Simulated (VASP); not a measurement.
# SbSe5 (Cmmm) in VASP: single point with PBE

Aim: the single point of SbSe5 with PBE.

Everything below comes from runs of VASP 6.6.1. Logs are shortened: lines on timing, memory, paths and dates and some standing lists are left out, and cuts for length are marked.

**1. The cell of the first run**

The structure is orthorhombic, space group Cmmm (No. 65). The conventional cell has a = 5.605 Å, b = 7.593 Å, c = 9.255 Å, α = 90.00°, β = 90.00°, γ = 90.00°. Within 3.6 Å of Sb (site symmetry mmm) lie 4 Se at 2.71 Å. Se (site symmetry m) has 3 Se at 2.52 to 3.09 Å and 1 Sb at 2.71 Å within 3.3 Å. Within 3.6 Å of Se (site symmetry mmm) lie 4 Se at 2.71 Å.

The cell was generated, and may not be a known phase.

**2. Single point, PBE**

File INCAR:

```
ALGO     = Normal         # electronic algorithm
EDIFF    = 1E-6           # SCF threshold, eV
ENCUT    = 500            # plane-wave cutoff, eV
GGA      = PE             # functional
GGA_COMPAT= F            
ISIF     = 2              # what is computed and relaxed
ISMEAR   = 0              # smearing method
LASPH    = T              # aspherical terms in the spheres
LCHARG   = F              # write CHGCAR
LREAL    = F              # projectors in reciprocal space
LWAVE    = F              # write WAVECAR
NBANDS   = 26             # bands
NELM     = 120            # most SCF steps
PREC     = Accurate       # precision mode
SIGMA    = 0.2            # smearing width, eV
```

File KPOINTS:

```
k-points
0
Gamma
  4 4 2
```

File POSCAR:

```
SbSe5
1.0
    3.7964840785     -2.8027237279      0.0000000000
    3.7964840785      2.8027237279      0.0000000000
    0.0000000000      0.0000000000      9.2554963666
Sb Se
1 5
Direct
    0.0000000000      0.0000000000      0.5000000000
    0.2755229262      0.7244770738      0.7404386470
    0.7244770738      0.2755229262      0.7404386470
    0.2755229262      0.7244770738      0.2595613530
    0.7244770738      0.2755229262      0.2595613530
    0.5000000000      0.5000000000      0.0000000000
```

Potentials or basis: VASP PAW PBE potentials, release 64 (Sb, Se).

On the command line:

```console
> cat potpaw_PBE.64/Sb/POTCAR potpaw_PBE.64/Se/POTCAR > POTCAR
> mpirun -np 1 vasp_std > vasp.out
```

OUTCAR:

```text
EDIFF = 1E-6
   ENCUT = 500
   GGA = PE
   ISIF = 2
   ISMEAR = 0
   LASPH = T
   LREAL = F
   NELM = 120
   PREC = Accurate

 ion  position               nearest neighbor table
   1  0.000  0.000  0.500-   2 2.71   3 2.71   4 2.71   5 2.71
   2  0.276  0.724  0.740-   3 2.52   1 2.71   6 2.71
   3  0.724  0.276  0.740-   2 2.52   1 2.71   6 2.71
   4  0.276  0.724  0.260-   5 2.52   1 2.71   6 2.71
   5  0.724  0.276  0.260-   4 2.52   1 2.71   6 2.71
   6  0.500  0.500  0.000-   2 2.71   3 2.71   4 2.71   5 2.71

  LATTYP: Found a base centered orthorhombic cell.
 ALAT       =     5.6054474558
 B/A-ratio  =     1.3545694999
 C/A-ratio  =     1.6511610250

  Lattice vectors:

 A1 = (  -3.7964840785,  -2.8027237279,   0.0000000000)
 A2 = (   3.7964840785,  -2.8027237279,   0.0000000000)
 A3 = (   0.0000000000,   0.0000000000,   9.2554963666)

Analysis of symmetry for initial positions (statically):
=====================================================================
 Subroutine PRICEL returns:
 Original cell was already a primitive cell.

 Routine SETGRP: Setting up the symmetry group for a
 base centered orthorhombic supercell.

 Subroutine GETGRP returns: Found  8 space group operations
 (whereof  8 operations were pure point group operations)
 out of a pool of  8 trial point group operations.

The static configuration has the point symmetry D_2h.

Analysis of symmetry for dynamics (positions and initial velocities):
=====================================================================
 Subroutine PRICEL returns:
 Original cell was already a primitive cell.

 Routine SETGRP: Setting up the symmetry group for a
 base centered orthorhombic supercell.

 Subroutine GETGRP returns: Found  8 space group operations
 (whereof  8 operations were pure point group operations)
 out of a pool of  8 trial point group operations.

The dynamic configuration has the point symmetry D_2h.

 Subroutine INISYM returns: Found  8 space group operations
 (whereof  8 operations are pure point group operations),
 and found     1 'primitive' translations

----------------------------------------------------------------------------------------

                                     Primitive cell

  volume of cell :     196.9661

  direct lattice vectors                    reciprocal lattice vectors
     3.796484078 -2.802723728  0.000000000     0.131700803 -0.178397890  0.000000000
     3.796484078  2.802723728  0.000000000     0.131700803  0.178397890  0.000000000
     0.000000000  0.000000000  9.255496367     0.000000000  0.000000000  0.108043908

  length of vectors
     4.718956628  4.718956628  9.255496367     0.221745143  0.221745143  0.108043908

  position of ions in fractional coordinates (direct lattice)
     0.000000000  0.000000000  0.500000000
     0.275522926  0.724477074  0.740438647
     0.724477074  0.275522926  0.740438647
     0.275522926  0.724477074  0.259561353
     0.724477074  0.275522926  0.259561353
     0.500000000  0.500000000  0.000000000

  ion indices of the primitive-cell ions
   primitive index   ion index
                 1           1
                 2           2
                 3           3
                 4           4
                 5           5
                 6           6

----------------------------------------------------------------------------------------

 KPOINTS: k-points

Automatic generation of k-mesh.
 Grid dimensions read from file:
 generate k-points for:    4    4    2

 Generating k-lattice:

  Cartesian coordinates                     Fractional coordinates (reciprocal lattice)
     0.032925201 -0.044599473  0.000000000     0.250000000  0.000000000  0.000000000
     0.032925201  0.044599473  0.000000000     0.000000000  0.250000000  0.000000000
     0.000000000  0.000000000  0.054021954     0.000000000  0.000000000  0.500000000

  Length of vectors
     0.055436286  0.055436286  0.054021954

  Shift w.r.t. Gamma in fractional coordinates (k-lattice)
     0.000000000  0.000000000  0.000000000

 Subroutine IBZKPT returns following result:
 ===========================================

 Found     14 irreducible k-points:

 Following reciprocal coordinates:
            Coordinates               Weight
  0.000000  0.000000  0.000000      1.000000
  0.250000 -0.000000  0.000000      4.000000
  0.500000 -0.000000  0.000000      2.000000
  0.250000  0.250000  0.000000      2.000000
  0.500000  0.250000  0.000000      4.000000
 -0.250000  0.250000  0.000000      2.000000
  0.500000  0.500000  0.000000      1.000000
  0.000000  0.000000  0.500000      1.000000
  0.250000 -0.000000  0.500000      4.000000
  0.500000 -0.000000  0.500000      2.000000
  0.250000  0.250000  0.500000      2.000000
  0.500000  0.250000  0.500000      4.000000
 -0.250000  0.250000  0.500000      2.000000
  0.500000  0.500000  0.500000      1.000000
   k-points           NKPTS =     14   k-points in BZ     NKDIM =     14   number of bands    NBANDS=     26
   number of dos      NEDOS =    301   number of ions     NIONS =      6
   total plane-waves  NPLWV =  90720
   dimension x,y,z NGX =    36 NGY =   36 NGZ =   70
   dimension x,y,z NGXF=    72 NGYF=   72 NGZF=  140
   ions per type =               1   5
   NGX,Y,Z   is equivalent  to a cutoff of  12.68, 12.68, 12.57 a.u.
   NGXF,Y,Z  is equivalent  to a cutoff of  25.37, 25.37, 25.15 a.u.
 SYSTEM =  unknown system
   PREC   = accura    normal or accurate (medium, high low for compatibility)
   ISTART =      0    job   : 0-new  1-cont  2-samecut
   ICHARG =      2    charge: 1-file 2-atom 10-const
   ISPIN  =      1    spin polarized calculation?
   LNONCOLLINEAR =      F non collinear calculations
   LSORBIT =      F    spin-orbit coupling
   LASPH  =      T    aspherical Exc in radial PAW
   ENCUT  =  500.0 eV  36.75 Ry    6.06 a.u.   8.60  8.60 16.87*2*pi/ulx,y,z
   NELM   =    120;   NELMIN=  2; NELMDL= -5     # of ELM steps
   EDIFF  = 0.1E-05   stopping-criterion for ELM
   LREAL  =      F    real-space projection
   EDIFFG = 0.1E-04   stopping-criterion for IOM
   NSW    =      0    number of steps for IOM
   IBRION =     -1    ionic relax: 0-MD 1-quasi-New 2-CG
   NFREE  =      0    steps in history (QN), initial steepest desc. (CG)
   ISIF   =      2    stress and relaxation
   ISYM   =      2    0-nonsym 1-usesym 2-fastsym
   POTIM  = 0.5000    time-step for ionic-motion
   TEBEG  =    0.0;   TEEND  =   0.0 temperature during run
   PSTRESS=    0.0 pullay stress
   NELECT =      35.0000    total number of electrons
   NUPDOWN=      -1.0000    fix difference up-down
   EMIN   =  10.00;   EMAX   =-10.00  energy-range for DOS
   EFERMI =   0.00;   METHOD = LEGACY
   ISMEAR =     0;   SIGMA  =   0.20  broadening in eV -4-tet -1-fermi 0-gaus
   EFERMI_NEDOS =   21; number of points for ismear=-14 and -15
   IALGO  =     38    algorithm
   IMIX   =      4    mixing-type and parameters
     AMIX     =   0.40;   BMIX     =  1.00
     AMIX_MAG =   1.60;   BMIX_MAG =  1.00
  volume/ion in A,a.u.               =      32.83       221.53
  Fermi-wavevector in a.u.,A,eV,Ry     =   0.920380  1.739265 11.525476  0.847099
  Thomas-Fermi vector in A             =   2.045679
   LORBIT       =      0    0 simple, 1 ext, 2 COOP (PROOUT), +10 PAW based schemes
   GGA     = PE    functional components
   LHFCALC =     F    Hartree Fock is set to
   AEXX    =    0.0000 exact exchange contribution
   IVDW    =     0    specifies the selected vdW correction
   LEPSILON=     F    determine dielectric tensor
   LRPA    =     F    only Hartree local field effects (RPA)
 non-spin polarized calculation
 Gauss-broadening in eV      SIGMA  =   0.20
  energy-cutoff  :      500.00
  volume of cell :      196.97
 maximum number of plane-waves:      5038
 NGX is ok and might be reduce to    36

 number of electron      34.9999998 magnetization

 Free energy of the ion-electron system (eV)
  ---------------------------------------------------
  ext. energy  EPLUGINS =         0.00000000
  ---------------------------------------------------
  free energy    TOTEN  =       -19.56632369 eV

  energy without entropy =      -19.48438111  energy(sigma->0) =      -19.52535240

 E-fermi :   1.9318     XC(G=0):  -8.1203

 val. band max:        1.8640296146   @ k =   0.5000   0.2500   0.0000
 cond. band min:       1.9355234507   @ k =   0.5000   0.2500   0.5000
 fundamental gap:      0.0714938362
 Fermi energy:         1.9317729810

 k-point     1 :       0.0000    0.0000    0.0000
  band No.  band energies     occupation
      1     -12.9148      2.00000
      2     -12.3180      2.00000
      3     -10.2119      2.00000
      4      -9.4495      2.00000
      5      -9.2456      2.00000
      6      -7.0318      2.00000
[... 18 lines left out ...]
     25       7.0503      0.00000
     26       7.5510      0.00000

 k-point     2 :       0.2500   -0.0000    0.0000
  band No.  band energies     occupation
      1     -12.7071      2.00000
      2     -12.0865      2.00000
      3     -10.5443      2.00000
      4      -9.8291      2.00000
      5      -9.6099      2.00000
      6      -6.7238      2.00000
[... 18 lines left out ...]
     25       7.2839      0.00000
     26       7.9424      0.00000

 k-point     3 :       0.5000   -0.0000    0.0000
  band No.  band energies     occupation
      1     -12.4029      2.00000
      2     -11.7218      2.00000
      3     -11.0318      2.00000
      4     -10.4757      2.00000
      5      -9.6414      2.00000
      6      -6.4894      2.00000
[... 282 lines left out ...]
 k-point    13 :      -0.2500    0.2500    0.5000
  band No.  band energies     occupation
      1     -12.3618      2.00000
      2     -11.8231      2.00000
      3     -10.9818      2.00000
      4     -10.5097      2.00000
      5      -9.5539      2.00000
      6      -6.3960      2.00000
[... 18 lines left out ...]
     25       7.8160      0.00000
     26       8.0426      0.00000

 k-point    14 :       0.5000    0.5000    0.5000
  band No.  band energies     occupation
      1     -12.5635      2.00000
      2     -12.2977      2.00000
      3      -9.8136      2.00000
      4      -9.6395      2.00000
      5      -9.5390      2.00000
      6      -7.5168      2.00000
[... 18 lines left out ...]
     25       7.2929      0.00000
     26       8.1176      0.00000

------------------------ aborting loop because EDIFF is reached ----------------------------------------

  FORCE on cell =-STRESS in cart. coord.  units (eV):
  Direction    XX          YY          ZZ          XY          YZ          ZX
  --------------------------------------------------------------------------------------
  -------------------------------------------------------------------------------------
  Total        0.4184258     -0.2647243     -0.3557015      0.0000000      0.0000000      0.0000000
  in kB        3.4035915     -2.1533410     -2.8933751      0.0000000      0.0000000      0.0000000
  external PRESSURE =      -0.5477082 kB  Pullay stress =       0.0000000 kB

 VOLUME and BASIS-vectors are now :
 -----------------------------------------------------------------------------
  energy-cutoff  :      500.00
  volume of cell :      196.97
      direct lattice vectors                 reciprocal lattice vectors
     3.796484078 -2.802723728  0.000000000     0.131700803 -0.178397890  0.000000000
     3.796484078  2.802723728  0.000000000     0.131700803  0.178397890  0.000000000
     0.000000000  0.000000000  9.255496367     0.000000000  0.000000000  0.108043908

 POSITION                                       TOTAL-FORCE (eV/Angst)
 -----------------------------------------------------------------------------------
      0.00000      0.00000      4.62775        -0.000000      0.000000      0.000000
      3.79648      1.25829      6.85313        -0.000000      0.030524      0.002083
      3.79648     -1.25829      6.85313        -0.000000     -0.030524      0.002083
      3.79648      1.25829      2.40237        -0.000000      0.030524     -0.002083
      3.79648     -1.25829      2.40237        -0.000000     -0.030524     -0.002083
      3.79648      0.00000      0.00000         0.000000      0.000000      0.000000
 -----------------------------------------------------------------------------------
    total drift:                                0.000000      0.000000      0.000000

  FREE ENERGIE OF THE ION-ELECTRON SYSTEM (eV)
  ---------------------------------------------------
  free  energy   TOTEN  =       -19.5663236892 eV

  energy  without entropy=      -19.4843811148  energy(sigma->0) =      -19.52535240
```

Run time: 78 s. Hardware: 1 thread of Intel Xeon (Emerald Rapids), shared host; peak memory 0.3 GiB.

Results:

```yaml
Free_energy: -19.5663 eV
Pressure: -0.1 GPa
Largest_force: 0.031 eV/Å
Band_gap_on_the_k_mesh: zero (an odd number of electrons rules out a gap without spin polarisation)
```

Forces on the atoms (eV/Å):
```
Sb   0.000  0.000  0.000
Se   0.000  0.031  0.002
Se   0.000 -0.031  0.002
Se   0.000  0.031 -0.002
Se   0.000 -0.031 -0.002
Se   0.000  0.000  0.000
```

Levels at points of the mesh, in eV from the Fermi level:
| k point | band 13 | band 14 | band 15 | band 16 | band 17 | band 18 | band 19 | band 20 | band 21 | band 22 |
| --- | --- | --- | --- | --- | --- | --- | --- | --- | --- | --- |
| (0.00, 0.00, 0.00) | -1.30 | -1.12 | -1.07 | -0.72 | -0.61 | -0.30 | -0.12 | 0.76 | 3.26 | 3.50 |
| (0.50, 0.00, 0.00) | -2.33 | -2.18 | -2.14 | -1.28 | -0.53 | -0.42 | -0.33 | 0.83 | 2.12 | 2.44 |
| (0.50, 0.50, 0.00) | -1.66 | -1.32 | -0.84 | -0.63 | -0.12 | 0.35 | 0.57 | 0.65 | 3.39 | 3.65 |
| (0.00, 0.00, 0.50) | -2.02 | -1.83 | -1.25 | -1.17 | -0.08 | 0.37 | 1.57 | 2.79 | 3.13 | 3.52 |
| (0.50, 0.00, 0.50) | -2.24 | -1.65 | -1.33 | -0.95 | -0.60 | -0.49 | -0.28 | 0.19 | 0.23 | 0.95 |
| (0.50, 0.50, 0.50) | -3.20 | -2.77 | -0.94 | -0.39 | 0.60 | 0.62 | 1.38 | 2.57 | 2.93 | 3.32 |

Caveat: spin-orbit coupling is left out, which moves the levels of the heavy elements; an odd number of electrons without spin polarisation forces a metal; a magnetic or distorted state may lie lower.

The gap in the log of VASP goes by the Fermi energy; the results here count the filled bands.